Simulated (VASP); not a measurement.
# Co (P6_3/mmc) in VASP: notebook

The runs below take Co through single point, with PBE.

All numbers are computed with VASP 6.6.1; they aren't measurements. Logs are shortened: lines on timing, memory, paths and dates and some standing lists are left out, and cuts for length are marked.

### 1 The cell of the first run

The structure is hexagonal, space group P6_3/mmc (No. 194). Conventional cell: a = 2.490 Å, b = 2.490 Å, c = 4.042 Å, α = 90.00°, β = 90.00°, γ = 120.00°. Co (site symmetry -6m2) has 12 Co at 2.48 to 2.49 Å within 3.3 Å.

### 2 Single point, PBE, collinear spin, ferromagnetic start

The input, INCAR:

```
SYSTEM = Co
ALGO = Normal ; EDIFF = 1E-6
ENCUT = 600 ; GGA = PE
GGA_COMPAT = .FALSE. ; ISIF = 2
ISMEAR = -1 ; ISPIN = 2
LASPH = .TRUE. ; LCHARG = .FALSE.
LMAXMIX = 4 ; LORBIT = 11
LREAL = .FALSE. ; LWAVE = .FALSE.
MAGMOM = 1.8 1.8 ; NBANDS = 20
NELM = 200 ; PREC = Accurate
SIGMA = 0.0612
```

The input, KPOINTS:

```
k-points
0
G
  12 12 7
  0 0 0
```

The input, POSCAR:

```
Co
1.0
    2.4904417549      0.0000000000      0.0000000000
   -1.2452208774      2.1567858264      0.0000000000
    0.0000000000      0.0000000000      4.0424850566
Co
2
Direct
    0.3333333333      0.6666666667      0.2500000000
    0.6666666667      0.3333333333      0.7500000000
```

Potentials or basis: VASP PAW PBE potentials, release 64 (Co).

Run with:

```bash
$ cat potpaw_PBE.64/Co/POTCAR > POTCAR
$ mpirun -np 1 vasp_std > vasp.out
```

OUTCAR:

```text
SYSTEM = Co
   EDIFF = 1E-6
   ENCUT = 600
   GGA = PE
   ISIF = 2
   ISMEAR = -1
   ISPIN = 2
   LASPH = .TRUE.
   LORBIT = 11
   LREAL = .FALSE.
   NELM = 200
   PREC = Accurate

 ion  position               nearest neighbor table
   1  0.333  0.667  0.250-   2 2.48   2 2.48   2 2.48   2 2.48   2 2.48   2 2.48
   2  0.667  0.333  0.750-   1 2.48   1 2.48   1 2.48   1 2.48   1 2.48   1 2.48

  LATTYP: Found a hexagonal cell.
 ALAT       =     2.4904417549
 C/A-ratio  =     1.6232000000

  Lattice vectors:

 A1 = (   2.4904417549,   0.0000000000,   0.0000000000)
 A2 = (  -1.2452208774,   2.1567858264,   0.0000000000)
 A3 = (   0.0000000000,   0.0000000000,   4.0424850566)

Analysis of symmetry for initial positions (statically):
=====================================================================
 Subroutine PRICEL returns:
 Original cell was already a primitive cell.

 Routine SETGRP: Setting up the symmetry group for a
 hexagonal supercell.

 Subroutine GETGRP returns: Found 24 space group operations
 (whereof 12 operations were pure point group operations)
 out of a pool of 24 trial point group operations.

The static configuration has the point symmetry D_3d.
 The point group associated with its full space group is D_6h.

Analysis of symmetry for dynamics (positions and initial velocities):
=====================================================================
 Subroutine PRICEL returns:
 Original cell was already a primitive cell.

 Routine SETGRP: Setting up the symmetry group for a
 hexagonal supercell.

 Subroutine GETGRP returns: Found 24 space group operations
 (whereof 12 operations were pure point group operations)
 out of a pool of 24 trial point group operations.

The dynamic configuration has the point symmetry D_3d.
 The point group associated with its full space group is D_6h.

Analysis of structural, dynamic, and magnetic symmetry:
=====================================================================
 Subroutine PRICEL returns:
 Original cell was already a primitive cell.

 Routine SETGRP: Setting up the symmetry group for a
 hexagonal supercell.

 Subroutine GETGRP returns: Found 24 space group operations
 (whereof 12 operations were pure point group operations)
 out of a pool of 24 trial point group operations.

The overall configuration has the point symmetry D_3d.
 The point group associated with its full space group is D_6h.

 Subroutine INISYM returns: Found 24 space group operations
 (whereof 12 operations are pure point group operations),
 and found     1 'primitive' translations

----------------------------------------------------------------------------------------

                                     Primitive cell

  volume of cell :      21.7136

  direct lattice vectors                    reciprocal lattice vectors
     2.490441755  0.000000000  0.000000000     0.401535189  0.231826449  0.000000000
    -1.245220877  2.156785826  0.000000000     0.000000000  0.463652899  0.000000000
     0.000000000  0.000000000  4.042485057     0.000000000  0.000000000  0.247372590

  length of vectors
     2.490441755  2.490441755  4.042485057     0.463652899  0.463652899  0.247372590

  position of ions in fractional coordinates (direct lattice)
     0.333333333  0.666666667  0.250000000
     0.666666667  0.333333333  0.750000000

  ion indices of the primitive-cell ions
   primitive index   ion index
                 1           1
                 2           2

----------------------------------------------------------------------------------------

 KPOINTS: k-points

Automatic generation of k-mesh.
 Grid dimensions read from file:
 generate k-points for:   12   12    7

 Generating k-lattice:

  Cartesian coordinates                     Fractional coordinates (reciprocal lattice)
     0.033461266  0.019318871  0.000000000     0.083333333  0.000000000  0.000000000
     0.000000000  0.038637742  0.000000000     0.000000000  0.083333333  0.000000000
     0.000000000  0.000000000  0.035338941     0.000000000  0.000000000  0.142857143

  Length of vectors
     0.038637742  0.038637742  0.035338941

  Shift w.r.t. Gamma in fractional coordinates (k-lattice)
     0.000000000  0.000000000  0.000000000

 Subroutine IBZKPT returns following result:
 ===========================================

 Found     76 irreducible k-points:

 Following reciprocal coordinates:
            Coordinates               Weight
  0.000000  0.000000  0.000000      1.000000
  0.083333  0.000000  0.000000      6.000000
  0.166667  0.000000  0.000000      6.000000
  0.250000  0.000000  0.000000      6.000000
  0.333333  0.000000  0.000000      6.000000
  0.416667  0.000000  0.000000      6.000000
[... 16 lines left out ...]
  0.250000  0.000000  0.142857     12.000000
  0.333333  0.000000  0.142857     12.000000
 [... further k-points ...]
   k-points           NKPTS =     76   k-points in BZ     NKDIM =     76   number of bands    NBANDS=     20
   number of dos      NEDOS =    301   number of ions     NIONS =      2
   total plane-waves  NPLWV =  12800
   dimension x,y,z NGX =    20 NGY =   20 NGZ =   32
   dimension x,y,z NGXF=    40 NGYF=   40 NGZF=   64
   ions per type =               2
   NGX,Y,Z   is equivalent  to a cutoff of  13.35, 13.35, 13.16 a.u.
   NGXF,Y,Z  is equivalent  to a cutoff of  26.70, 26.70, 26.32 a.u.
 SYSTEM =  Co
   PREC   = accura    normal or accurate (medium, high low for compatibility)
   ISTART =      0    job   : 0-new  1-cont  2-samecut
   ICHARG =      2    charge: 1-file 2-atom 10-const
   ISPIN  =      2    spin polarized calculation?
   LNONCOLLINEAR =      F non collinear calculations
   LSORBIT =      F    spin-orbit coupling
   LASPH  =      T    aspherical Exc in radial PAW
   ENCUT  =  600.0 eV  44.10 Ry    6.64 a.u.   4.97  4.97  8.07*2*pi/ulx,y,z
   NELM   =    200;   NELMIN=  2; NELMDL= -5     # of ELM steps
   EDIFF  = 0.1E-05   stopping-criterion for ELM
   LREAL  =      F    real-space projection
   EDIFFG = 0.1E-04   stopping-criterion for IOM
   NSW    =      0    number of steps for IOM
   IBRION =     -1    ionic relax: 0-MD 1-quasi-New 2-CG
   NFREE  =      0    steps in history (QN), initial steepest desc. (CG)
   ISIF   =      2    stress and relaxation
   ISYM   =      2    0-nonsym 1-usesym 2-fastsym
   POTIM  = 0.5000    time-step for ionic-motion
   TEBEG  =    0.0;   TEEND  =   0.0 temperature during run
   PSTRESS=    0.0 pullay stress
   NELECT =      18.0000    total number of electrons
   NUPDOWN=      -1.0000    fix difference up-down
   EMIN   =  10.00;   EMAX   =-10.00  energy-range for DOS
   EFERMI =   0.00;   METHOD = LEGACY
   ISMEAR =    -1;   SIGMA  =   0.06  broadening in eV -4-tet -1-fermi 0-gaus
   EFERMI_NEDOS =   21; number of points for ismear=-14 and -15
   IALGO  =     38    algorithm
   IMIX   =      4    mixing-type and parameters
     AMIX     =   0.40;   BMIX     =  1.00
     AMIX_MAG =   1.60;   BMIX_MAG =  1.00
  volume/ion in A,a.u.               =      10.86        73.27
  Fermi-wavevector in a.u.,A,eV,Ry     =   1.537877  2.906167 32.178690  2.365067
  Thomas-Fermi vector in A             =   2.644325
   LORBIT       =     11    0 simple, 1 ext, 2 COOP (PROOUT), +10 PAW based schemes
   GGA     = PE    functional components
   LHFCALC =     F    Hartree Fock is set to
   AEXX    =    0.0000 exact exchange contribution
   IVDW    =     0    specifies the selected vdW correction
   LEPSILON=     F    determine dielectric tensor
   LRPA    =     F    only Hartree local field effects (RPA)
 spin polarized calculation
  energy-cutoff  :      600.00
  volume of cell :       21.71
 maximum number of plane-waves:       744
 NGX is ok and might be reduce to    20

 number of electron      17.9999995 magnetization       3.2319178

 Free energy of the ion-electron system (eV)
  ---------------------------------------------------
  ext. energy  EPLUGINS =         0.00000000
  ---------------------------------------------------
  free energy    TOTEN  =       -14.07693179 eV

  energy without entropy =      -14.05325972  energy(sigma->0) =      -14.06509575

 E-fermi :  10.2412     XC(G=0): -13.4000

 val. band max:       10.2273070566   @ k =   0.0000   0.0000   0.1429
 cond. band min:      10.2509004553   @ k =   0.2500   0.0000   0.2857
 fundamental gap:      0.0235933987
 Fermi energy:        10.2412367997

 spin component 1

 k-point     1 :       0.0000    0.0000    0.0000
  band No.  band energies     occupation
      1       1.3412      1.00000
      2       5.1140      1.00000
      3       7.6138      1.00000
      4       7.6570      1.00000
      5       7.6570      1.00000
      6       7.9637      1.00000
[... 12 lines left out ...]
     19      36.1962      0.00000
     20      36.1962      0.00000
[... 507 lines left out ...]
 k-point    24 :       0.3333    0.0000    0.1429
  band No.  band energies     occupation
      1       4.5826      1.00000
      2       5.8646      1.00000
      3       6.2358      1.00000
      4       6.9876      1.00000
      5       7.7047      1.00000
      6       7.7485      1.00000
[... 12 lines left out ...]
     19      33.4376      0.00000
     20      34.9743      0.00000

 [... further k-points ...]

 spin component 2

 k-point     1 :       0.0000    0.0000    0.0000
  band No.  band energies     occupation
      1       1.3386      1.00000
      2       6.0605      1.00000
      3       9.2479      1.00000
      4       9.3009      1.00000
      5       9.3009      1.00000
      6       9.6609      0.99992
[... 12 lines left out ...]
     19      36.4889      0.00000
     20      36.4889      0.00000
[... 507 lines left out ...]
 k-point    24 :       0.3333    0.0000    0.1429
  band No.  band energies     occupation
      1       4.8318      1.00000
      2       7.0477      1.00000
      3       7.4024      1.00000
      4       8.2685      1.00000
      5       9.1855      1.00000
      6       9.4273      1.00000
[... 12 lines left out ...]
     19      33.6391      0.00000
     20      35.3088      0.00000

 [... further k-points ...]

------------------------ aborting loop because EDIFF is reached ----------------------------------------

  FORCE on cell =-STRESS in cart. coord.  units (eV):
  Direction    XX          YY          ZZ          XY          YZ          ZX
  --------------------------------------------------------------------------------------
  -------------------------------------------------------------------------------------
  Total        0.0136990      0.0136990     -0.2497032      0.0000000      0.0000000     -0.0000000
  in kB        1.0108067      1.0108067    -18.4248062      0.0000000      0.0000000     -0.0000000
  external PRESSURE =      -5.4677309 kB  Pullay stress =       0.0000000 kB

 VOLUME and BASIS-vectors are now :
 -----------------------------------------------------------------------------
  energy-cutoff  :      600.00
  volume of cell :       21.71
      direct lattice vectors                 reciprocal lattice vectors
     2.490441755  0.000000000  0.000000000     0.401535189  0.231826449  0.000000000
    -1.245220877  2.156785826  0.000000000     0.000000000  0.463652899  0.000000000
     0.000000000  0.000000000  4.042485057     0.000000000  0.000000000  0.247372590

 POSITION                                       TOTAL-FORCE (eV/Angst)
 -----------------------------------------------------------------------------------
     -0.00000      1.43786      1.01062         0.000000     -0.000000      0.000000
      1.24522      0.71893      3.03186        -0.000000      0.000000      0.000000
 -----------------------------------------------------------------------------------
    total drift:                                0.000000     -0.000000     -0.000000

  FREE ENERGIE OF THE ION-ELECTRON SYSTEM (eV)
  ---------------------------------------------------
  free  energy   TOTEN  =       -14.0769317888 eV

  energy  without entropy=      -14.0532597201  energy(sigma->0) =      -14.06509575

 total charge

# of ion       s       p       d       tot
------------------------------------------
    1        0.488   0.521   7.262   8.271
    2        0.488   0.521   7.262   8.271
--------------------------------------------------
tot          0.977   1.042  14.524  16.543

 magnetization (x)

# of ion       s       p       d       tot
------------------------------------------
    1       -0.014  -0.053   1.704   1.636
    2       -0.014  -0.053   1.704   1.636
--------------------------------------------------
tot         -0.029  -0.107   3.408   3.272
```

Run time: 42 s. Hardware: 1 thread of Intel Xeon (Emerald Rapids), shared host; peak memory 0.18 GiB.

What came out:

| Quantity | Value |
| --- | --- |
| Free energy | -14.0769 eV |
| Pressure | -0.5 GPa |
| Net moment | 3.23 μB per cell |
| Site moments | Co +1.64 μB |
| Valence electrons inside the program's atomic spheres | Co 8.27 |

Levels at points of the mesh, in eV from the Fermi level:
Spin up:
```csv
k point,band 7,band 8,band 9,band 10,band 11,band 12,band 13,band 14,band 15,band 16
"(0.00, 0.00, 0.00)",-2.28,-1.92,-1.92,-0.84,-0.84,-0.11,6.29,22.02,24.61,24.61
"(0.50, 0.00, 0.00)",-2.19,-0.69,-0.62,-0.55,1.31,3.33,9.66,10.31,12.71,13.93
```
Spin down:
| k point | band 3 | band 4 | band 5 | band 6 | band 7 | band 8 | band 9 | band 10 | band 11 | band 12 |
| --- | --- | --- | --- | --- | --- | --- | --- | --- | --- | --- |
| (0.00, 0.00, 0.00) | -0.99 | -0.94 | -0.94 | -0.58 | -0.58 | -0.18 | -0.15 | -0.15 | 1.05 | 1.05 |
| (0.50, 0.00, 0.00) | -3.23 | -1.82 | -1.09 | -1.03 | -0.62 | 1.20 | 1.31 | 1.36 | 2.54 | 4.30 |

(Continued in part 2 of 2.)
